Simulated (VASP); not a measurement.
# Hg2O (P4/mmm) in VASP: relaxation of cell and atoms with PBE

Aim: the relaxation of cell and atoms of Hg2O with PBE.

Program: VASP 6.6.1. These are calculated values, not measurements. Logs are shortened: lines on timing, memory, paths and dates and some standing lists are left out, and cuts for length are marked.

### Step 1. The cell of the first run

The structure is tetragonal, space group P4/mmm (No. 123). Conventional cell: a = 4.407 Å, b = 4.407 Å, c = 3.851 Å, α = 90.00°, β = 90.00°, γ = 90.00°. Within 2.9 Å of Hg (site symmetry mmm) lie 2 O at 2.20 Å. Within 2.9 Å of O (site symmetry 4/mmm) lie 4 Hg at 2.20 Å.

The cell was generated, and may not be a known phase.

### Step 2. Relaxation of cell and atoms, PBE

The input, INCAR:

```
PREC = Accurate
ENCUT = 600
EDIFF = 1E-7
ISMEAR = 0
SIGMA = 0.15
LREAL = F
LASPH = T
NELM = 120
ALGO = Normal
ISIF = 3
LWAVE = F
LCHARG = F
GGA = PE
IBRION = 2
NSW = 36
EDIFFG = -0.08
GGA_COMPAT = F
NELMIN = 4
```

The input, KPOINTS:

```
regular mesh
0
Gamma
  3 3 4
```

The input, POSCAR:

```
Hg2O
1.0
    4.4070596200      0.0000000000      0.0000000000
    0.0000000000      4.4070596200      0.0000000000
    0.0000000000      0.0000000000      3.8509516100
Hg O
2 1
Direct
    0.0000000000      0.5000000000      0.0000000000
    0.5000000000      0.0000000000      0.0000000000
    0.0000000000      0.0000000000      0.0000000000
```

Potentials or basis: VASP PAW PBE potentials, release 64 (Hg, O).

Started as:

```console
$ cat potpaw_PBE.64/Hg/POTCAR potpaw_PBE.64/O/POTCAR > POTCAR
$ mpirun -np 1 vasp_std > vasp.out
```

OUTCAR:

```text
PREC = Accurate
   ENCUT = 600
   EDIFF = 1E-7
   ISMEAR = 0
   LREAL = F
   LASPH = T
   NELM = 120
   ISIF = 3
   GGA = PE
   IBRION = 2
   NSW = 36
   EDIFFG = -0.08
   NELMIN = 4

 ion  position               nearest neighbor table
   1  0.000  0.500  0.000-   3 2.20   3 2.20   2 3.12   2 3.12   2 3.12   2 3.12
   2  0.500  0.000  0.000-   3 2.20   3 2.20   1 3.12   1 3.12   1 3.12   1 3.12
   3  0.000  0.000  0.000-   1 2.20   2 2.20   1 2.20   2 2.20

  LATTYP: Found a simple tetragonal cell.
 ALAT       =     4.4070596200
 C/A-ratio  =     0.8738142757

  Lattice vectors:

 A1 = (   4.4070596200,   0.0000000000,   0.0000000000)
 A2 = (   0.0000000000,   4.4070596200,   0.0000000000)
 A3 = (   0.0000000000,   0.0000000000,   3.8509516100)

Analysis of symmetry for initial positions (statically):
=====================================================================
 Subroutine PRICEL returns:
 Original cell was already a primitive cell.

 Routine SETGRP: Setting up the symmetry group for a
 simple tetragonal supercell.

 Subroutine GETGRP returns: Found 16 space group operations
 (whereof 16 operations were pure point group operations)
 out of a pool of 16 trial point group operations.

The static configuration has the point symmetry D_4h.

Analysis of symmetry for dynamics (positions and initial velocities):
=====================================================================
 Subroutine PRICEL returns:
 Original cell was already a primitive cell.

 Routine SETGRP: Setting up the symmetry group for a
 simple tetragonal supercell.

 Subroutine GETGRP returns: Found 16 space group operations
 (whereof 16 operations were pure point group operations)
 out of a pool of 16 trial point group operations.

The dynamic configuration has the point symmetry D_4h.

 Subroutine INISYM returns: Found 16 space group operations
 (whereof 16 operations are pure point group operations),
 and found     1 'primitive' translations

----------------------------------------------------------------------------------------

                                     Primitive cell

  volume of cell :      74.7939

  direct lattice vectors                    reciprocal lattice vectors
     4.407059620  0.000000000  0.000000000     0.226908662  0.000000000  0.000000000
     0.000000000  4.407059620  0.000000000     0.000000000  0.226908662  0.000000000
     0.000000000  0.000000000  3.850951610     0.000000000  0.000000000  0.259676075

  length of vectors
     4.407059620  4.407059620  3.850951610     0.226908662  0.226908662  0.259676075

  position of ions in fractional coordinates (direct lattice)
     0.000000000  0.500000000  0.000000000
     0.500000000  0.000000000  0.000000000
     0.000000000  0.000000000  0.000000000

  ion indices of the primitive-cell ions
   primitive index   ion index
                 1           1
                 2           2
                 3           3

----------------------------------------------------------------------------------------

 KPOINTS: regular mesh

Automatic generation of k-mesh.
 Grid dimensions read from file:
 generate k-points for:    3    3    4

 Generating k-lattice:

  Cartesian coordinates                     Fractional coordinates (reciprocal lattice)
     0.075636221  0.000000000  0.000000000     0.333333333  0.000000000  0.000000000
     0.000000000  0.075636221  0.000000000     0.000000000  0.333333333  0.000000000
     0.000000000  0.000000000  0.064919019     0.000000000  0.000000000  0.250000000

  Length of vectors
     0.075636221  0.075636221  0.064919019

  Shift w.r.t. Gamma in fractional coordinates (k-lattice)
     0.000000000  0.000000000  0.000000000

 Subroutine IBZKPT returns following result:
 ===========================================

 Found      9 irreducible k-points:

 Following reciprocal coordinates:
            Coordinates               Weight
  0.000000  0.000000  0.000000      1.000000
  0.333333  0.000000  0.000000      4.000000
  0.333333  0.333333  0.000000      4.000000
  0.000000  0.000000  0.250000      2.000000
  0.333333  0.000000  0.250000      8.000000
  0.333333  0.333333  0.250000      8.000000
  0.000000  0.000000  0.500000      1.000000
  0.333333  0.000000  0.500000      4.000000
  0.333333  0.333333  0.500000      4.000000
   k-points           NKPTS =      9   k-points in BZ     NKDIM =      9   number of bands    NBANDS=     19
   number of dos      NEDOS =    301   number of ions     NIONS =      3
   total plane-waves  NPLWV =  41472
   dimension x,y,z NGX =    36 NGY =   36 NGZ =   32
   dimension x,y,z NGXF=    72 NGYF=   72 NGZF=   64
   ions per type =               2   1
   NGX,Y,Z   is equivalent  to a cutoff of  13.58, 13.58, 13.81 a.u.
   NGXF,Y,Z  is equivalent  to a cutoff of  27.16, 27.16, 27.63 a.u.
 SYSTEM =  unknown system
   PREC   = accura    normal or accurate (medium, high low for compatibility)
   ISTART =      0    job   : 0-new  1-cont  2-samecut
   ICHARG =      2    charge: 1-file 2-atom 10-const
   ISPIN  =      1    spin polarized calculation?
   LNONCOLLINEAR =      F non collinear calculations
   LSORBIT =      F    spin-orbit coupling
   LASPH  =      T    aspherical Exc in radial PAW
   ENCUT  =  600.0 eV  44.10 Ry    6.64 a.u.   8.80  8.80  7.69*2*pi/ulx,y,z
   NELM   =    120;   NELMIN=  4; NELMDL= -5     # of ELM steps
   EDIFF  = 0.1E-06   stopping-criterion for ELM
   LREAL  =      F    real-space projection
   EDIFFG = -.8E-01   stopping-criterion for IOM
   NSW    =     36    number of steps for IOM
   IBRION =      2    ionic relax: 0-MD 1-quasi-New 2-CG
   NFREE  =      1    steps in history (QN), initial steepest desc. (CG)
   ISIF   =      3    stress and relaxation
   ISYM   =      2    0-nonsym 1-usesym 2-fastsym
   POTIM  = 0.5000    time-step for ionic-motion
   TEBEG  =    0.0;   TEEND  =   0.0 temperature during run
   PSTRESS=    0.0 pullay stress
   NELECT =      30.0000    total number of electrons
   NUPDOWN=      -1.0000    fix difference up-down
   EMIN   =  10.00;   EMAX   =-10.00  energy-range for DOS
   EFERMI =   0.00;   METHOD = LEGACY
   ISMEAR =     0;   SIGMA  =   0.15  broadening in eV -4-tet -1-fermi 0-gaus
   EFERMI_NEDOS =   21; number of points for ismear=-14 and -15
   IALGO  =     38    algorithm
   IMIX   =      4    mixing-type and parameters
     AMIX     =   0.40;   BMIX     =  1.00
     AMIX_MAG =   1.60;   BMIX_MAG =  1.00
  volume/ion in A,a.u.               =      24.93       168.24
  Fermi-wavevector in a.u.,A,eV,Ry     =   1.207332  2.281526 19.832531  1.457650
  Thomas-Fermi vector in A             =   2.342973
   LORBIT       =      0    0 simple, 1 ext, 2 COOP (PROOUT), +10 PAW based schemes
   GGA     = PE    functional components
   LHFCALC =     F    Hartree Fock is set to
   AEXX    =    0.0000 exact exchange contribution
   IVDW    =     0    specifies the selected vdW correction
   LEPSILON=     F    determine dielectric tensor
   LRPA    =     F    only Hartree local field effects (RPA)
 conjugate gradient relaxation of ions
 non-spin polarized calculation
 Gauss-broadening in eV      SIGMA  =   0.15
  energy-cutoff  :      600.00
  volume of cell :       74.79
 maximum number of plane-waves:      2512
 NGX is ok and might be reduce to    36

--------------------------------------- Ionic step        1  -------------------------------------------

 number of electron      29.9999995 magnetization

 Free energy of the ion-electron system (eV)
  ---------------------------------------------------
  ext. energy  EPLUGINS =         0.00000000
  ---------------------------------------------------
  free energy    TOTEN  =        -4.37762850 eV

  energy without entropy =       -4.35593129  energy(sigma->0) =       -4.36677989

------------------------ aborting loop because EDIFF is reached ----------------------------------------

  FORCE on cell =-STRESS in cart. coord.  units (eV):
  Direction    XX          YY          ZZ          XY          YZ          ZX
  --------------------------------------------------------------------------------------
  -------------------------------------------------------------------------------------
  Total        5.2379405      5.2379405     -0.1245315      0.0000000      0.0000000      0.0000000
  in kB      112.2031961    112.2031961     -2.6676186      0.0000000      0.0000000      0.0000000
  external PRESSURE =      73.9129246 kB  Pullay stress =       0.0000000 kB

 VOLUME and BASIS-vectors are now :
 -----------------------------------------------------------------------------
  energy-cutoff  :      600.00
  volume of cell :       74.79
      direct lattice vectors                 reciprocal lattice vectors
     4.407059620  0.000000000  0.000000000     0.226908662  0.000000000  0.000000000
     0.000000000  4.407059620  0.000000000     0.000000000  0.226908662  0.000000000
     0.000000000  0.000000000  3.850951610     0.000000000  0.000000000  0.259676075
[... 186 lines left out ...]
 POSITION                                       TOTAL-FORCE (eV/Angst)
 -----------------------------------------------------------------------------------
      0.00000      2.33015      0.00000         0.000000     -0.000000      0.000000
      2.33015      0.00000      0.00000         0.000000      0.000000      0.000000
      0.00000      0.00000      0.00000         0.000000      0.000000      0.000000
 -----------------------------------------------------------------------------------
    total drift:                                0.000000      0.000000     -0.000000

  FREE ENERGIE OF THE ION-ELECTRON SYSTEM (eV)
  ---------------------------------------------------
  free  energy   TOTEN  =        -4.6676184876 eV

  energy  without entropy=       -4.6577925644  energy(sigma->0) =       -4.66270553

--------------------------------------- Ionic step        7  -------------------------------------------

 number of electron      29.9999998 magnetization

 Free energy of the ion-electron system (eV)
  ---------------------------------------------------
  ext. energy  EPLUGINS =         0.00000000
  ---------------------------------------------------
  free energy    TOTEN  =        -4.67276272 eV

  energy without entropy =       -4.66384303  energy(sigma->0) =       -4.66830287

 E-fermi :   0.8812     XC(G=0):  -8.7067

 val. band max:        0.5439445086   @ k =   0.0000   0.0000   0.2500
 cond. band min:       0.9624972838   @ k =   0.3333   0.0000   0.0000
 fundamental gap:      0.4185527753
 Fermi energy:         0.8811972369

 k-point     1 :       0.0000    0.0000    0.0000
  band No.  band energies     occupation
      1     -17.4477      2.00000
      2      -6.6538      2.00000
      3      -6.5275      2.00000
      4      -6.0380      2.00000
      5      -5.9621      2.00000
      6      -5.9238      2.00000
[... 11 lines left out ...]
     18       4.4876      0.00000
     19       7.6471      0.00000
[... 196 lines left out ...]
 POSITION                                       TOTAL-FORCE (eV/Angst)
 -----------------------------------------------------------------------------------
      0.00000      2.33095      0.00000         0.000000      0.000000      0.000000
      2.33095      0.00000      3.69779         0.000000     -0.000000      0.000000
      0.00000      0.00000      3.69779         0.000000     -0.000000      0.000000
 -----------------------------------------------------------------------------------
    total drift:                                0.000000      0.000000      0.000000

  FREE ENERGIE OF THE ION-ELECTRON SYSTEM (eV)
  ---------------------------------------------------
  free  energy   TOTEN  =        -4.6727627187 eV

  energy  without entropy=       -4.6638430265  energy(sigma->0) =       -4.66830287

 reached required accuracy - stopping structural energy minimisation
```

Run time: 87 s. Hardware: 1 thread of Intel Xeon (Emerald Rapids), shared host; peak memory 0.21 GiB.

What came out:

| Item | Value |
| --- | --- |
| Free energy | -4.6728 eV |
| Relaxed volume | 26.79 Å³/atom |
| Relaxed cell | a = 4.662 Å, b = 4.662 Å, c = 3.698 Å, α = 90.00°, β = 90.00°, γ = 90.00° |
| Space group after relaxing (to 0.1 Å) | P4/mmm (No. 123) |
| Energy gained by relaxing | 98.4 meV/atom |
| Ionic steps | 7 |
| Pressure after relaxing | -0.1 GPa |
| Band gap on the k mesh | zero (bands 15 and 16 overlap by 1.07 eV) |

Stress tensor (GPa, compression positive):
```
 0.05  0.00  0.00
 0.00  0.05  0.00
 0.00  0.00 -0.36
```

Step by step:
| step | energy change (eV) | largest force (eV/Å) | pressure (GPa) | volume (Å³) |
| --- | --- | --- | --- | --- |
| 1 | 0.0000 | 0.0000 | 7.39 | 74.79 |
| 2 | -0.2418 | 0.0000 | -2.30 | 87.75 |
| 3 | -0.2861 | 0.0000 | -0.21 | 83.67 |
| 4 | -0.2861 | 0.0000 | -0.09 | 83.48 |
| 5 | -0.2871 | 0.0000 | -0.10 | 83.17 |
| 6 | -0.2900 | 0.0000 | -0.10 | 82.24 |
| 7 | -0.2951 | 0.0000 | -0.08 | 80.37 |

Final structure:
```yaml
crystal:
  lattice:
    - [4.66190, 0.00000, 0.00000]
    - [0.00000, 4.66190, 0.00000]
    - [0.00000, 0.00000, 3.69779]
  atoms:
    - { symbol: Hg, position: [0.00000, 0.50000, 0.00000] }
    - { symbol: Hg, position: [0.50000, 0.00000, 0.00000] }
    - { symbol: O, position: [0.00000, 0.00000, 0.00000] }
```

Levels at points of the mesh, in eV from the Fermi level:
| k point | band 13 | band 14 | band 15 | band 16 | band 17 | band 18 |
| --- | --- | --- | --- | --- | --- | --- |
| (0.00, 0.00, 0.00) | -4.41 | -4.41 | -2.50 | -0.84 | 3.61 | 3.61 |
| (0.00, 0.00, 0.50) | -4.25 | -3.58 | -3.10 | 0.66 | 0.68 | 4.14 |

Caveat: the k points lie up to 0.45 Å⁻¹ apart in the final cell, too coarse for converged energies and pressures of a metal; spin-orbit coupling is left out, which moves the levels of the heavy elements.

The gap in the log of VASP goes by the Fermi energy; the results here count the filled bands.